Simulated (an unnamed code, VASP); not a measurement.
**Two plane-wave programs on SiNi**

The input INCAR:

```
SYSTEM = SiNi
PREC = Accurate
ENCUT = 600
EDIFF = 1E-6
ISMEAR = 0
SIGMA = 0.1
LREAL = .FALSE.
LASPH = .TRUE.
NELM = 120
ALGO = Normal
ISIF = 2
LWAVE = .FALSE.
LCHARG = .TRUE.
LELF = .TRUE.
LVHAR = .TRUE.
NBANDS = 38
GGA_COMPAT = .FALSE.
```

Contents of KPOINTS:

```
regular mesh
0
G
  4 6 4
  0 0 0
```

File POSCAR:

```
SiNi
1.0
    5.1731000000      0.0000000000      0.0000000000
    0.0000000000      3.3381000000      0.0000000000
    0.0000000000      0.0000000000      5.6049000000
Si Ni
4 4
Direct
    0.3212800000      0.7500000000      0.0825000000
    0.1787200000      0.2500000000      0.5825000000
    0.8212800000      0.7500000000      0.4175000000
    0.6787200000      0.2500000000      0.9175000000
    0.0077900000      0.2500000000      0.1875200000
    0.4922100000      0.7500000000      0.6875200000
    0.5077900000      0.2500000000      0.3124800000
    0.9922100000      0.7500000000      0.8124800000
```

Input for the unnamed code:

```yaml
crystal:
  lattice:
    - [5.1731, 0.0, 0.0]
    - [0.0, 3.3381, 0.0]
    - [0.0, 0.0, 5.6049]
  atoms:
    - { symbol: Si, position: [0.32128, 0.75, 0.0825] }
    - { symbol: Si, position: [0.17872, 0.25, 0.5825] }
    - { symbol: Si, position: [0.82128, 0.75, 0.4175] }
    - { symbol: Si, position: [0.67872, 0.25, 0.9175] }
    - { symbol: Ni, position: [0.00779, 0.25, 0.18752] }
    - { symbol: Ni, position: [0.49221, 0.75, 0.68752] }
    - { symbol: Ni, position: [0.50779, 0.25, 0.31248] }
    - { symbol: Ni, position: [0.99221, 0.75, 0.81248] }
basis:
  ecutwfc: 420
kpoints:
  mp_grid: { grid: [4, 6, 4] }
hamiltonian:
  xc: lda
  pseudopotentials: { kind: paw }
scf:
  occupations: { method: gaussian, width: 0.1 }
output:
  forces: true
  stress: true
  eigenvalues: true
```

Alike in both runs: task single point; functional LDA; k mesh 4 × 6 × 4; occupations gaussian, width 0.1 eV; no spin polarisation.

|  | VASP | unnamed code |
| --- | --- | --- |
| version | VASP 6.6.1 | unnamed code |
| potentials or method | VASP PAW LDA potentials, release 64 (Si, Ni) | scalar-relativistic, plane waves, PAW |
| plane-wave cutoff (eV) | 600 | 420 |
| valence electrons in the cell | 56 | 88 |

The unnamed code gave:

| Property | Result |
| --- | --- |
| gap on the k mesh at the Fermi level (eV) | none |
| pressure (GPa) | -9.0 |
| traceless stress, the component that is largest in VASP (GPa) | 1.03 |
| rms of the force components (eV/Å) | 0.073 |

Q: Estimate VASP's values.

A: gap on the k mesh at the Fermi level (eV): none; pressure (GPa): -8.7; traceless stress, the component that is largest in VASP (GPa): 1.08; rms of the force components (eV/Å): 0.070.

LDA's correlation is that of Perdew and Zunger in VASP and of Perdew and Wang (1992) in the unnamed code. Atom by atom the forces differ by 0.007 eV/Å (rms over components). A gap of «none» marks a metal or a gap that the smearing closes. VASP's potentials hold 56 valence electrons a cell and the unnamed code's 88, so a difference there can come from the potentials and not from the codes.

How long it took:

|  | unnamed code | VASP |
| --- | --- | --- |
| wall time | 1.9 s | not given |
| run on | 8 threads | 1 core |
| processor | AMD EPYC 7R43 (Zen 3) | virtual AMD Turin |
| launch command | `dft run input.yaml --threads 8 --pin off --max-ram 20480MiB --backend cpu --events-out ev --progress --plain --runs-dir out` | `mpirun -np 1 vasp_std > vasp.out` |

Each run was timed once on a shared host, so it is rough. A run may also have computed things that aren't shown. The unnamed code was a development build. These times show the scale of the cost.
